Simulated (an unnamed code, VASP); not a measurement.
Os2F in VASP and in the unnamed code

File INCAR:

```
SYSTEM = Os2F
ALGO     = Normal         ! electronic algorithm
EDIFF    = 1E-6           ! SCF threshold, eV
EDIFFG   = -0.04          ! ionic threshold
ENCUT    = 600            ! plane-wave cutoff, eV
GGA      = PE             ! functional
IBRION   = 2              ! ionic algorithm
ISIF     = 3              ! what is computed and relaxed
ISMEAR   = 0              ! smearing method
LASPH    = .TRUE.         ! aspherical terms in the spheres
LCHARG   = .FALSE.        ! write CHGCAR
LREAL    = .FALSE.        ! projectors in reciprocal space
LWAVE    = .FALSE.        ! write WAVECAR
NELM     = 60             ! most SCF steps
NSW      = 90             ! ionic steps
PREC     = Accurate       ! precision mode
SIGMA    = 0.1            ! smearing width, eV
```

The input KPOINTS:

```
k-points
0
G
  6 6 6
  0 0 0
```

Contents of POSCAR:

```
Os2F
1.0
    1.5441326844      0.8915054210      4.6636757160
   -1.5441326844      0.8915054210      4.6636757160
    0.0000000000     -1.7830108420      4.6636757160
Os F
2 1
Direct
    0.7500000000      0.7500000000      0.7500000000
    0.2500000000      0.2500000000      0.2500000000
    0.0000000000      0.0000000000      0.0000000000
```

Input for the unnamed code:

```yaml
crystal:
  lattice:
    - [1.5441326844, 0.891505421, 4.663675716]
    - [-1.5441326844, 0.891505421, 4.663675716]
    - [0.0, -1.783010842, 4.663675716]
  atoms:
    - { symbol: Os, position: [0.75, 0.75, 0.75] }
    - { symbol: Os, position: [0.25, 0.25, 0.25] }
    - { symbol: F, position: [0.0, 0.0, 0.0] }
basis:
  ecutwfc: 420
kpoints:
  mp_grid: { grid: [6, 6, 6] }
hamiltonian:
  xc: pbe
scf:
  occupations: { method: gaussian, width: 0.1 }
  lower_state_search: "off"
output:
  forces: true
  stress: true
  eigenvalues: true
relax:
  adjacent_minimum: "off"
  f_tol: 0.04
  max_steps: 70
  cell: { stress_tol: 0.4 }
```

Alike in both runs: task relaxation of cell and atoms; functional PBE; k mesh 6 × 6 × 6; occupations gaussian, width 0.1 eV; no spin polarisation.

```csv
,VASP,unnamed code
version,VASP 6.6.1,unnamed code
potentials or method,"VASP PAW PBE potentials, release 64 (Os, F), cutoff 600 eV","scalar-relativistic, plane waves, PAW"
valence electrons in the cell,23,39
```

The unnamed code gave:

```
gap on the k mesh at the Fermi level, each at its own relaxed structure (eV) : none
relaxed volume (Å³/atom)                                                     : 13.40
relaxed cell length with the largest relative difference (Å)                 : 6.366
```

**Question.** Which values does VASP return?

**Answer.** gap on the k mesh at the Fermi level, each at its own relaxed structure (eV): none; relaxed volume (Å³/atom): 17.70; relaxed cell length with the largest relative difference (Å): 5.398.

A gap of «none» marks a metal or a gap that the smearing closes. One of these differences is far larger than is usual between the two programs; its cause wasn't traced. VASP's potentials hold 23 valence electrons a cell and the unnamed code's 39, so a difference there can come from the potentials and not from the codes.

The k mesh is coarse, so the values compare programs but aren't converged. Spin-orbit coupling is off throughout. Noted on VASP's run: the volume moved by over 15 %.

How long it took:

- unnamed code: 26 s of wall time on 1 thread of an Intel Xeon Platinum 8375C (Ice Lake), started by `dft run input.yaml --threads 1 --pin off --max-ram 2560MiB --backend cpu --events-out ev --progress --plain --runs-dir out`.

Each run was timed once on a host shared with other jobs, which can slow it. The unnamed code's time covers its whole relaxation, of 16 steps. The unnamed code was a development build. These times show the scale of the cost.
